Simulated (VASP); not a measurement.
# PaS (Fm-3m) in VASP: further runs, part 2 of 2

VASP 6.6.1.

### Step 4. Single point, PBEsol, collinear spin (20.15 Å³/atom)

This run uses another cell than the first one, of 20.15 Å³/atom.

INCAR

```
  PREC = Accurate
  ENCUT = 500
  EDIFF = 1E-6
  ISMEAR = 0
  SIGMA = 0.05
  LREAL = False
  LASPH = True
  NELM = 200
  ALGO = Normal
  ISIF = 2
  LWAVE = False
  LCHARG = False
  ISPIN = 2
  MAGMOM = 0.05 0
  LORBIT = 11
  LMAXMIX = 6
  GGA = PS
  NBANDS = 20
  GGA_COMPAT = False
```

KPOINTS

```
regular mesh
0
Gamma
  10 10 10
```

POSCAR

```
PaS
1.0
    0.0000000000      2.7213169195      2.7213169195
    2.7213169195      0.0000000000      2.7213169195
    2.7213169195      2.7213169195      0.0000000000
Pa S
1 1
Direct
    0.5000000000      0.5000000000      0.5000000000
    0.0000000000      0.0000000000      0.0000000000
```

Potentials or basis: VASP PAW PBE potentials, release 64 (Pa, S).

Launch:

```sh
$ cat potpaw_PBE.64/Pa/POTCAR potpaw_PBE.64/S/POTCAR > POTCAR
$ mpirun -np 1 vasp_std > vasp.out
```

OUTCAR:

```text
PREC = Accurate
   ENCUT = 500
   EDIFF = 1E-6
   ISMEAR = 0
   LREAL = False
   LASPH = True
   NELM = 200
   ISIF = 2
   ISPIN = 2
   LORBIT = 11
   GGA = PS

 ion  position               nearest neighbor table
   1  0.500  0.500  0.500-   2 2.72   2 2.72   2 2.72   2 2.72   2 2.72   2 2.72
   2  0.000  0.000  0.000-   1 2.72   1 2.72   1 2.72   1 2.72   1 2.72   1 2.72

  LATTYP: Found a face centered cubic cell.
 ALAT       =     5.4426338390

  Lattice vectors:

 A1 = (   0.0000000000,   2.7213169195,   2.7213169195)
 A2 = (   2.7213169195,   0.0000000000,   2.7213169195)
 A3 = (   2.7213169195,   2.7213169195,   0.0000000000)

Analysis of symmetry for initial positions (statically):
=====================================================================
 Subroutine PRICEL returns:
 Original cell was already a primitive cell.

 Routine SETGRP: Setting up the symmetry group for a
 face centered cubic supercell.

 Subroutine GETGRP returns: Found 48 space group operations
 (whereof 48 operations were pure point group operations)
 out of a pool of 48 trial point group operations.

The static configuration has the point symmetry O_h .

Analysis of symmetry for dynamics (positions and initial velocities):
=====================================================================
 Subroutine PRICEL returns:
 Original cell was already a primitive cell.

 Routine SETGRP: Setting up the symmetry group for a
 face centered cubic supercell.

 Subroutine GETGRP returns: Found 48 space group operations
 (whereof 48 operations were pure point group operations)
 out of a pool of 48 trial point group operations.

The dynamic configuration has the point symmetry O_h .

Analysis of structural, dynamic, and magnetic symmetry:
=====================================================================
 Subroutine PRICEL returns:
 Original cell was already a primitive cell.

[... 152 lines left out ...]
  ---------------------------------------------------
  free energy    TOTEN  =       -17.98661413 eV

  energy without entropy =      -17.98504725  energy(sigma->0) =      -17.98583069

 E-fermi :  11.7768     XC(G=0): -11.8254

 val. band max:       11.7500571244   @ k =   0.3000   0.1000   0.0000
 cond. band min:      11.8478234904   @ k =  -0.4000   0.1000   0.0000
 fundamental gap:      0.0977663660
 Fermi energy:        11.7768300983

 spin component 1

 k-point     1 :       0.0000    0.0000    0.0000
  band No.  band energies     occupation
      1     -30.5328      1.00000
      2      -6.6780      1.00000
      3      -6.6780      1.00000
      4      -6.6780      1.00000
      5      -3.3779      1.00000
      6       7.5173      1.00000
[... 541 lines left out ...]
     19      16.8242      0.00000
     20      16.9399      0.00000

 [... further k-points ...]

 spin component 2

 k-point     1 :       0.0000    0.0000    0.0000
  band No.  band energies     occupation
      1     -30.5329      1.00000
      2      -6.6779      1.00000
      3      -6.6779      1.00000
      4      -6.6779      1.00000
      5      -3.3779      1.00000
      6       7.5173      1.00000
[... 541 lines left out ...]
     19      16.8242      0.00000
     20      16.9399      0.00000

 [... further k-points ...]

------------------------ aborting loop because EDIFF is reached ----------------------------------------

  FORCE on cell =-STRESS in cart. coord.  units (eV):
  Direction    XX          YY          ZZ          XY          YZ          ZX
  --------------------------------------------------------------------------------------
  -------------------------------------------------------------------------------------
  Total       -0.0659666     -0.0659666     -0.0659666      0.0000000     -0.0000000      0.0000000
  in kB       -2.6222079     -2.6222079     -2.6222079      0.0000000     -0.0000000      0.0000000
  external PRESSURE =      -2.6222079 kB  Pullay stress =       0.0000000 kB

 VOLUME and BASIS-vectors are now :
 -----------------------------------------------------------------------------
  energy-cutoff  :      500.00
  volume of cell :       40.31
      direct lattice vectors                 reciprocal lattice vectors
     0.000000000  2.721316919  2.721316919    -0.183734572  0.183734572  0.183734572
     2.721316919  0.000000000  2.721316919     0.183734572 -0.183734572  0.183734572
     2.721316919  2.721316919  0.000000000     0.183734572  0.183734572 -0.183734572

 POSITION                                       TOTAL-FORCE (eV/Angst)
 -----------------------------------------------------------------------------------
      2.72132      2.72132      2.72132         0.000000      0.000000      0.000000
      0.00000      0.00000      0.00000        -0.000000     -0.000000     -0.000000
 -----------------------------------------------------------------------------------
    total drift:                                0.000000      0.000000      0.000000

  FREE ENERGIE OF THE ION-ELECTRON SYSTEM (eV)
  ---------------------------------------------------
  free  energy   TOTEN  =       -17.9866141264 eV

  energy  without entropy=      -17.9850472508  energy(sigma->0) =      -17.98583069

 total charge

# of ion       s       p       d       f       tot
--------------------------------------------------
    1        2.125   5.935   1.337   1.418  10.815
    2        1.318   2.431   0.000   0.000   3.749
--------------------------------------------------
tot          3.443   8.366   1.337   1.418  14.564

 magnetization (x)

# of ion       s       p       d       f       tot
--------------------------------------------------
    1       -0.000  -0.000   0.000  -0.000  -0.000
    2        0.000   0.000   0.000   0.000   0.000
--------------------------------------------------
tot         -0.000   0.000   0.000  -0.000  -0.000
```

OSZICAR:

```text
N       E                     dE             d eps       ncg     rms          rms(c)
DAV:   1     0.145882579282E+03    0.14588E+03   -0.75274E+03  3768   0.919E+02
DAV:   2    -0.129082303496E+00   -0.14601E+03   -0.13387E+03  3880   0.232E+02
DAV:   3    -0.166531731617E+02   -0.16524E+02   -0.15971E+02  4548   0.824E+01
DAV:   4    -0.180488666745E+02   -0.13957E+01   -0.13886E+01  6224   0.205E+01
DAV:   5    -0.180680216250E+02   -0.19155E-01   -0.19147E-01  5088   0.202E+00    0.401E+01
DAV:   6    -0.180093027141E+02    0.58719E-01   -0.94175E-02  5884   0.178E+00    0.246E+01
DAV:   7    -0.179907690674E+02    0.18534E-01   -0.67576E-02  5180   0.195E+00    0.510E-01
DAV:   8    -0.179867070988E+02    0.40620E-02   -0.18342E-02  5276   0.934E-01    0.301E-01
DAV:   9    -0.179866062779E+02    0.10082E-03   -0.13286E-03  5436   0.199E-01    0.151E-01
DAV:  10    -0.179866132806E+02   -0.70028E-05   -0.14126E-04  5488   0.785E-02    0.980E-02
DAV:  11    -0.179866144023E+02   -0.11216E-05   -0.13089E-05  5176   0.226E-02    0.369E-02
DAV:  12    -0.179866141264E+02    0.27583E-06   -0.20868E-06  3600   0.101E-02
   1 F= -.17986614E+02 E0= -.17985831E+02  d E =-.156688E-02  mag=    -0.0002
```

stdout:

```text
POSCAR found type information on POSCAR PaS
 POSCAR found :  2 types and       2 ions
 scaLAPACK will be used
 -----------------------------------------------------------------------------
|                                                                             |
|                                                                             |
|     You enforced a specific xc type in the INCAR file but a different       |
|     I HOPE YOU KNOW WHAT YOU ARE DOING!                                     |
|                                                                             |
 -----------------------------------------------------------------------------

 LDA part: xc-table for (Slater+PW92), standard interpolation
 POSCAR, INCAR and KPOINTS ok, starting setup
 FFT: planning ... GRIDC
 FFT: planning ... GRID_SOFT
 FFT: planning ... GRID
 WAVECAR not read
 entering main loop
```

Run time: 2.1 min. Hardware: 1 thread of Intel Xeon 8259CL, shared host; peak memory 0.22 GiB.

What came out:

```
Free energy                                           : -17.9866 eV
Pressure                                              : -0.3 GPa
Net moment                                            : 0.00 μB per cell
Valence electrons inside the program's atomic spheres : Pa 10.81; S 3.75
```

Caveat: the PAW data sets were made with another functional, which shifts forces and pressure a little; spin-orbit coupling is left out, which moves the levels of the heavy elements.

### Step 5. Overview

```tsv
cell	gap on the mesh (eV)	pressure (GPa)	moment (μB)
a = 3.845 Å, angles 60.0°, 2 atoms	none	0.2	0.00
a = 3.850 Å, angles 60.0°, 2 atoms	none	-0.4	0.00
a = 3.849 Å, angles 60.0°, 2 atoms	none	-0.3	0.00
```

Alike in all rows: task single point; level PBEsol; potentials or basis VASP PAW PBE potentials, release 64 (Pa, S); spin collinear; k mesh 10 × 10 × 10; cutoff (eV) 500; smearing gaussian 0.05 eV.

Caveats: the PAW data sets were made with another functional, which shifts forces and pressure a little; spin-orbit coupling is left out, which moves the levels of the heavy elements.

Absolute energies hang on the potentials; compare differences alone.

The gap in the log of VASP goes by the Fermi energy; the results here count the filled bands.